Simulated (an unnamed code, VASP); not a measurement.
**One calculation of BP, two programs**

```
B P
1.0
     3.21603    0.00000    0.00000
     0.00000    4.54816    0.00000
     0.00000    0.00000   33.29616
B P
13 13
Direct
  0.00000 0.05209 0.22076
  0.50000 0.49617 0.25823
  0.00000 0.99653 0.30711
  0.50000 0.49448 0.35509
  0.00000 0.99474 0.40343
  0.50000 0.49442 0.45171
  0.00000 0.99449 0.50000
  0.50000 0.49442 0.54830
  0.00000 0.99474 0.59657
  0.50000 0.49448 0.64491
  0.00000 0.99653 0.69289
  0.50000 0.49617 0.74177
  0.00000 0.05209 0.77924
  0.50000 0.25875 0.20622
  0.00000 0.73946 0.25839
  0.50000 0.24563 0.30654
  0.00000 0.74427 0.35515
  0.50000 0.24460 0.40339
  0.00000 0.74439 0.45170
  0.50000 0.24444 0.50000
  0.00000 0.74439 0.54830
  0.50000 0.24460 0.59661
  0.00000 0.74427 0.64485
  0.50000 0.24563 0.69347
  0.00000 0.73946 0.74161
  0.50000 0.25875 0.79378
```

Alike in both runs: functional PBE; k mesh 8 × 6 × 1; occupations gaussian, width 0.03 eV; no spin polarisation.

The unnamed code relaxed the structure, and its values are those at the end. VASP's run is a single point on that final structure, the one shown.

|  | VASP | unnamed code |
| --- | --- | --- |
| version | VASP 6.6.1 | unnamed code |
| potentials or method | VASP PAW PBE potentials, release 64 (B, P), cutoff 420 eV | scalar-relativistic, plane waves, PAW |
| valence electrons in the cell | 104 | 104 |

The unnamed code gave:

* gap on the k mesh at the Fermi level (eV): 0.37
* least direct gap on the mesh (eV): 1.41
* rms of the force components (eV/Å): 0.004

Which values does VASP return?

gap on the k mesh at the Fermi level (eV): 0.37; least direct gap on the mesh (eV): 1.43; rms of the force components (eV/Å): 0.005.

The unnamed code's warnings: xc potential rough in thin density.

Run times:

|  | unnamed code | VASP |
| --- | --- | --- |
| wall time | 24 s | not given |
| run on | 4 threads | 1 core |
| processor | AMD EPYC 9R45 (Zen 5) | AMD EPYC 7R13 (Zen 3) |
| launch command | `dft run input.yaml --threads 4 --pin off --max-ram 12288MiB --backend cpu --events-out ev --progress --plain --runs-dir out` | `mpirun -np 1 vasp_std > vasp.out` |

Each run was timed once on a host shared with other jobs, which can slow it. The unnamed code's time covers its whole relaxation, of 3 steps. The unnamed code was a development build. These times show the scale of the cost.
